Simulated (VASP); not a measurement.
# MoH6 (Amm2) in VASP: relaxation of cell and atoms with PBE

Aim: the relaxation of cell and atoms of MoH6 with PBE.

Everything below comes from runs of VASP 6.6.1. Logs are shortened: lines on timing, memory, paths and dates and some standing lists are left out, and cuts for length are marked.

## Step 1: The cell of the first run

The structure is orthorhombic, space group Amm2 (No. 38). The conventional cell has a = 5.598 Å, b = 5.152 Å, c = 4.344 Å, α = 90.00°, β = 90.00°, γ = 90.00°. Within 1.8 Å of H (site symmetry 1) lie 2 H at 1.29 to 1.47 Å and 1 Mo at 1.75 Å. Within 2.0 Å of H (site symmetry m) lie 3 H at 1.47 to 1.90 Å and 2 Mo at 1.72 to 1.79 Å. Mo (site symmetry mm2) has 8 H at 1.72 to 1.79 Å within 2.3 Å.

The cell was generated, and may not be a known phase.

## Step 2: Relaxation of cell and atoms, PBE

INCAR

```
  ALGO = Normal
  EDIFF = 1E-7
  EDIFFG = -0.08
  ENCUT = 500
  GGA = PE
  GGA_COMPAT = F
  IBRION = 2
  ISIF = 3
  ISMEAR = 0
  LASPH = T
  LCHARG = F
  LREAL = F
  LWAVE = F
  NELM = 120
  NELMIN = 4
  NSW = 36
  PREC = Accurate
  SIGMA = 0.15
```

KPOINTS

```
k-points
0
Gamma
  2 4 4
```

POSCAR

```
MoH6
1.0
    5.5982101400      0.0000000000      0.0000000000
    0.0000000000      2.5761642400      2.1719743100
    0.0000000000     -2.5761642400      2.1719743100
H Mo
6 1
Direct
    0.7406069800      0.8465858900      0.0963472000
    0.2593930200      0.0963472000      0.8465858900
    0.7406069800      0.0963472000      0.8465858900
    0.2593930200      0.8465858900      0.0963472000
    0.5000000000      0.6687960300      0.0370654800
    0.5000000000      0.0370654800      0.6687960300
    0.5000000000      0.1835968800      0.1835968800
```

Potentials or basis: VASP PAW PBE potentials, release 64 (H, Mo_sv).

Launch:

```
cat potpaw_PBE.64/H/POTCAR potpaw_PBE.64/Mo_sv/POTCAR > POTCAR
mpirun -np 1 vasp_std > vasp.out
```

OUTCAR:

```text
EDIFF = 1E-7
   EDIFFG = -0.08
   ENCUT = 500
   GGA = PE
   IBRION = 2
   ISIF = 3
   ISMEAR = 0
   LASPH = T
   LREAL = F
   NELM = 120
   NELMIN = 4
   NSW = 36
   PREC = Accurate

 ion  position               nearest neighbor table
   1  0.741  0.847  0.096-   7 1.75
   2  0.259  0.096  0.847-   7 1.75
   3  0.741  0.096  0.847-   7 1.75
   4  0.259  0.847  0.096-   7 1.75
   5  0.500  0.669  0.037-   7 1.72   7 1.79
   6  0.500  0.037  0.669-   7 1.72   7 1.79
   7  0.500  0.184  0.184-   6 1.72   5 1.72   3 1.75   4 1.75   1 1.75   2 1.75   5 1.79   6 1.79

  LATTYP: Found a base centered orthorhombic cell.
 ALAT       =     4.3439486200
 B/A-ratio  =     1.1860933291
 C/A-ratio  =     1.2887376509

  Lattice vectors:

 A1 = (   0.0000000000,   2.5761642400,   2.1719743100)
 A2 = (   0.0000000000,  -2.5761642400,   2.1719743100)
 A3 = (   5.5982101400,   0.0000000000,   0.0000000000)

Analysis of symmetry for initial positions (statically):
=====================================================================
 Subroutine PRICEL returns:
 Original cell was already a primitive cell.

 Routine SETGRP: Setting up the symmetry group for a
 base centered orthorhombic supercell.

 Subroutine GETGRP returns: Found  4 space group operations
 (whereof  4 operations were pure point group operations)
 out of a pool of  8 trial point group operations.

The static configuration has the point symmetry C_2v.

Analysis of symmetry for dynamics (positions and initial velocities):
=====================================================================
 Subroutine PRICEL returns:
 Original cell was already a primitive cell.

 Routine SETGRP: Setting up the symmetry group for a
 base centered orthorhombic supercell.

 Subroutine GETGRP returns: Found  4 space group operations
 (whereof  4 operations were pure point group operations)
 out of a pool of  8 trial point group operations.

The dynamic configuration has the point symmetry C_2v.

 Subroutine INISYM returns: Found  4 space group operations
 (whereof  4 operations are pure point group operations),
 and found     1 'primitive' translations

----------------------------------------------------------------------------------------

                                     Primitive cell

  volume of cell :      62.6480

  direct lattice vectors                    reciprocal lattice vectors
[... 93 lines left out ...]
   ISYM   =      2    0-nonsym 1-usesym 2-fastsym
   POTIM  = 0.5000    time-step for ionic-motion
   TEBEG  =    0.0;   TEEND  =   0.0 temperature during run
   PSTRESS=    0.0 pullay stress
   NELECT =      20.0000    total number of electrons
   NUPDOWN=      -1.0000    fix difference up-down
   EMIN   =  10.00;   EMAX   =-10.00  energy-range for DOS
   EFERMI =   0.00;   METHOD = LEGACY
   ISMEAR =     0;   SIGMA  =   0.15  broadening in eV -4-tet -1-fermi 0-gaus
   EFERMI_NEDOS =   21; number of points for ismear=-14 and -15
   IALGO  =     38    algorithm
   IMIX   =      4    mixing-type and parameters
     AMIX     =   0.40;   BMIX     =  1.00
     AMIX_MAG =   1.60;   BMIX_MAG =  1.00
  volume/ion in A,a.u.               =       8.95        60.40
  Fermi-wavevector in a.u.,A,eV,Ry     =   1.118877  2.114371 17.032940  1.251886
  Thomas-Fermi vector in A             =   2.255512
   LORBIT       =      0    0 simple, 1 ext, 2 COOP (PROOUT), +10 PAW based schemes
   GGA     = PE    functional components
   LHFCALC =     F    Hartree Fock is set to
   AEXX    =    0.0000 exact exchange contribution
   IVDW    =     0    specifies the selected vdW correction
   LEPSILON=     F    determine dielectric tensor
   LRPA    =     F    only Hartree local field effects (RPA)
 conjugate gradient relaxation of ions
 non-spin polarized calculation
 Gauss-broadening in eV      SIGMA  =   0.15
  energy-cutoff  :      500.00
  volume of cell :       62.65
 maximum number of plane-waves:      1604
 NGX is ok and might be reduce to    42

--------------------------------------- Ionic step        1  -------------------------------------------

 number of electron      20.0000002 magnetization

 Free energy of the ion-electron system (eV)
  ---------------------------------------------------
  ext. energy  EPLUGINS =         0.00000000
  ---------------------------------------------------
  free energy    TOTEN  =       -27.87244672 eV

  energy without entropy =      -27.85491911  energy(sigma->0) =      -27.86368292

------------------------ aborting loop because EDIFF is reached ----------------------------------------

  FORCE on cell =-STRESS in cart. coord.  units (eV):
  Direction    XX          YY          ZZ          XY          YZ          ZX
  --------------------------------------------------------------------------------------
  -------------------------------------------------------------------------------------
  Total       -1.0682273      0.4507862      1.0539658      0.0000000      0.0000000      0.0000000
  in kB      -27.3191280     11.5285255     26.9544011      0.0000000      0.0000000      0.0000000
  external PRESSURE =       3.7212662 kB  Pullay stress =       0.0000000 kB
[... 104 lines left out ...]
  FREE ENERGIE OF THE ION-ELECTRON SYSTEM (eV)
  ---------------------------------------------------
  free  energy   TOTEN  =       -28.0791419684 eV

  energy  without entropy=      -28.0651292991  energy(sigma->0) =      -28.07213563

[... ionic steps 4 to 27 ...]

--------------------------------------- Ionic step       28  -------------------------------------------

 number of electron      20.0000003 magnetization

------------------------ aborting loop because EDIFF is reached ----------------------------------------
[... 77 lines left out ...]
--------------------------------------- Ionic step       30  -------------------------------------------

 number of electron      20.0000001 magnetization

 Free energy of the ion-electron system (eV)
  ---------------------------------------------------
  ext. energy  EPLUGINS =         0.00000000
  ---------------------------------------------------
  free energy    TOTEN  =       -28.71835057 eV

  energy without entropy =      -28.70258504  energy(sigma->0) =      -28.71046781

 E-fermi :   2.8734     XC(G=0):  -9.0594

 val. band max:        2.8430668356   @ k =   0.0000   0.0000   0.0000
 cond. band min:       2.9313390812   @ k =   0.5000   0.2500   0.0000
 fundamental gap:      0.0882722456
 Fermi energy:         2.8734355272

 k-point     1 :       0.0000    0.0000    0.0000
  band No.  band energies     occupation
      1     -58.4648      2.00000
      2     -32.7132      2.00000
      3     -32.5114      2.00000
      4     -32.4366      2.00000
      5      -8.8114      2.00000
      6      -3.0825      2.00000
      7      -2.3287      2.00000
      8      -1.9643      2.00000
      9       1.0932      2.00000
     10       2.8431      1.22537
     11       3.0752      0.05711
     12       5.6384      0.00000
     13       6.3655      0.00000
     14       6.4941      0.00000
[... 253 lines left out ...]
  FREE ENERGIE OF THE ION-ELECTRON SYSTEM (eV)
  ---------------------------------------------------
  free  energy   TOTEN  =       -28.7183505745 eV

  energy  without entropy=      -28.7025850358  energy(sigma->0) =      -28.71046781

 reached required accuracy - stopping structural energy minimisation
```

CONTCAR:

```text
MoH6
   1.00000000000000
     5.2806439780069363    0.0000000000000000    0.0000000000000000
     0.0000000000000000    2.2959341809480467    2.1833881302495994
     0.0000000000000000   -2.2959341809480467    2.1833881302495994
  H               Mo
     6     1
Direct
     0.7336630218954514    0.7933419555522557    0.2123513206526962
     0.2663369781045489    0.2123513206526962    0.7933419555522557
     0.7336630218954514    0.2123513206526962    0.7933419555522557
     0.2663369781045489    0.7933419555522558    0.2123513206526962
     0.5000000000000000    0.6707120521664962    0.9081195713453724
     0.5000000000000000    0.9081195713453724    0.6707120521664962
     0.5000000000000000    0.1851063940782288    0.1851063940782288

  0.00000000E+00  0.00000000E+00  0.00000000E+00
  0.00000000E+00  0.00000000E+00  0.00000000E+00
  0.00000000E+00  0.00000000E+00  0.00000000E+00
  0.00000000E+00  0.00000000E+00  0.00000000E+00
  0.00000000E+00  0.00000000E+00  0.00000000E+00
  0.00000000E+00  0.00000000E+00  0.00000000E+00
  0.00000000E+00  0.00000000E+00  0.00000000E+00
```

Run time: 8.6 min. Hardware: 1 thread of Intel Xeon 8481C, shared host; peak memory 0.19 GiB.

Results:

| Item | Value |
| --- | --- |
| Free energy | -28.7184 eV |
| Relaxed volume | 7.56 Å³/atom |
| Relaxed cell | a = 5.281 Å, b = 3.168 Å, c = 3.168 Å, α = 92.88°, β = 90.00°, γ = 90.00° |
| Space group after relaxing (to 0.1 Å) | Amm2 (No. 38) |
| Energy gained by relaxing | 120.8 meV/atom |
| Ionic steps | 30 |
| Pressure after relaxing | 0.4 GPa |
| Largest force after relaxing | 0.069 eV/Å |
| Band gap on the k mesh | zero (bands 10 and 11 overlap by 0.01 eV) |

Forces in eV/Å, atoms in the order of the input:
```
H    0.035 -0.039  0.039
H   -0.035  0.039  0.039
H    0.035  0.039  0.039
H   -0.035 -0.039  0.039
H    0.000 -0.035 -0.059
H    0.000  0.035 -0.059
Mo   0.000  0.000 -0.036
```

Step by step:
| step | energy change (eV) | largest force (eV/Å) | pressure (GPa) | volume (Å³) |
| --- | --- | --- | --- | --- |
| 1 | 0.0000 | 0.9908 | 0.37 | 62.65 |
| 2 | -0.1307 | 0.8578 | 1.08 | 62.83 |
| 3 | -0.2067 | 1.5026 | 2.52 | 63.08 |
| 4 | -0.2742 | 0.6299 | 0.33 | 63.65 |
| 5 | -0.3071 | 0.3419 | -2.21 | 64.37 |
| 6 | -0.3418 | 0.2809 | -2.31 | 64.05 |
| 7 | -0.4287 | 0.2056 | -2.59 | 63.09 |
| 8 | -0.5136 | 0.2911 | -2.85 | 61.14 |
| 9 | -0.5665 | 0.2934 | -0.92 | 58.93 |
| 10 | -0.5802 | 0.3242 | 1.04 | 57.17 |
| 11 | -0.6152 | 0.4491 | -0.36 | 56.36 |
| 12 | -0.6228 | 0.9613 | -1.32 | 55.71 |
| 13 | -0.6415 | 0.9271 | -1.13 | 55.29 |
| 14 | -0.6862 | 0.8175 | -0.43 | 54.03 |
| 15 | -0.7030 | 0.5767 | 1.54 | 51.56 |
| 16 | -0.7102 | 0.6769 | 0.69 | 52.48 |
| 17 | -0.7258 | 0.4414 | 0.95 | 52.65 |
| 18 | -0.7444 | 0.2995 | 1.72 | 53.07 |
| 19 | -0.7569 | 0.2255 | 0.80 | 53.48 |
| 20 | -0.7711 | 0.1886 | -1.42 | 54.58 |
| 21 | -0.7834 | 0.1686 | -1.25 | 54.52 |
| 22 | -0.8079 | 0.1289 | -0.66 | 54.33 |
| 23 | -0.8050 | 0.2941 | 0.68 | 53.90 |
| 24 | -0.8152 | 0.1953 | -0.08 | 54.15 |
| 25 | -0.8250 | 0.1682 | 0.12 | 54.04 |
| 26 | -0.8274 | 0.3751 | 0.32 | 53.96 |
| 27 | -0.8331 | 0.1276 | -0.46 | 53.97 |
| 28 | -0.8341 | 0.1225 | -0.92 | 53.98 |
| 29 | -0.8385 | 0.1092 | -0.61 | 53.72 |
| 30 | -0.8459 | 0.0691 | 0.42 | 52.94 |

Final structure:
```
H Mo
1.0
     5.28064    0.00000    0.00000
     0.00000    2.29593    2.18339
     0.00000   -2.29593    2.18339
H Mo
6 1
Direct
  0.73366 0.79334 0.21235
  0.26634 0.21235 0.79334
  0.73366 0.21235 0.79334
  0.26634 0.79334 0.21235
  0.50000 0.67071 0.90812
  0.50000 0.90812 0.67071
  0.50000 0.18511 0.18511
```

Levels at points of the mesh, in eV from the Fermi level:
```csv
k point,band 7,band 8,band 9,band 10,band 11,band 12,band 13,band 14
"(0.00, 0.00, 0.00)",-5.20,-4.84,-1.78,-0.03,0.20,2.76,3.49,3.62
"(0.50, 0.00, 0.00)",-5.93,-4.03,-1.87,-0.24,0.21,2.97,3.18,4.36
"(0.00, 0.50, 0.00)",-5.74,-3.36,-2.95,-2.13,0.73,1.36,2.11,6.04
"(0.50, 0.50, 0.00)",-6.01,-3.50,-2.89,-1.92,0.38,1.92,2.41,4.28
"(0.00, 0.50, 0.50)",-4.82,-4.66,-3.80,-0.15,1.51,4.23,4.66,4.73
"(0.50, 0.50, 0.50)",-5.03,-4.45,-3.47,0.07,1.51,3.62,5.02,5.43
```

Caveat: the k points lie up to 0.59 Å⁻¹ apart in the final cell; the volume moved by over 15 % at a fixed basis, so the end points are rough; the relaxation stopped at a loose force limit of 0.08 eV/Å, so its end isn't a converged minimum.

The gap in the log of VASP goes by the Fermi energy; the results here count the filled bands.